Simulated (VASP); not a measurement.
Rh:

```
Rh
1.0
     0.00000    1.90299    1.90299
     1.90299    0.00000    1.90299
     1.90299    1.90299    0.00000
Rh
1
Direct
  0.00000 0.00000 0.00000
```

| Item | Value |
| --- | --- |
| Program | VASP 6.6.1 |
| Task | relaxation of cell and atoms |
| Functional | PBE |
| Potentials or basis | VASP PAW PBE potentials, release 64 (Rh_pv) |
| Cutoff | 600 eV |
| k mesh | 18 × 18 × 18 |
| Occupations | gaussian, width 0.1 eV |
| Spin | no spin polarisation |

At the start: pressure 5.0 GPa; volume 13.78 Å³/atom.

Where does the relaxation end?

Over 4 steps the energy falls by 3.9 meV/atom and the volume is 14.04 Å³/atom (+1.9 %); space group Fm-3m (No. 225, to 0.1 Å) before and after.

The path:
| step | energy change (eV) | largest force (eV/Å) | pressure (GPa) | volume (Å³) |
| --- | --- | --- | --- | --- |
| 1 | 0.0000 | 0.0000 | 5.01 | 13.78 |
| 2 | 0.0163 | 0.0000 | -10.01 | 14.66 |
| 3 | -0.0039 | 0.0000 | -0.07 | 14.04 |
| 4 | -0.0039 | 0.0000 | 0.01 | 14.04 |

Final structure:
```
Rh
1.0
     0.00000    1.91468    1.91468
     1.91468    0.00000    1.91468
     1.91468    1.91468    0.00000
Rh
1
Cartesian
  0.0000 0.0000 0.0000
```

Cost: the PBE cell relaxation behind this took 42 s of wall time on one MPI rank of Intel Xeon 6975P-C (Granite Rapids). Command: `mpirun -np 1 vasp_std > vasp.out`. The host was shared with other jobs.
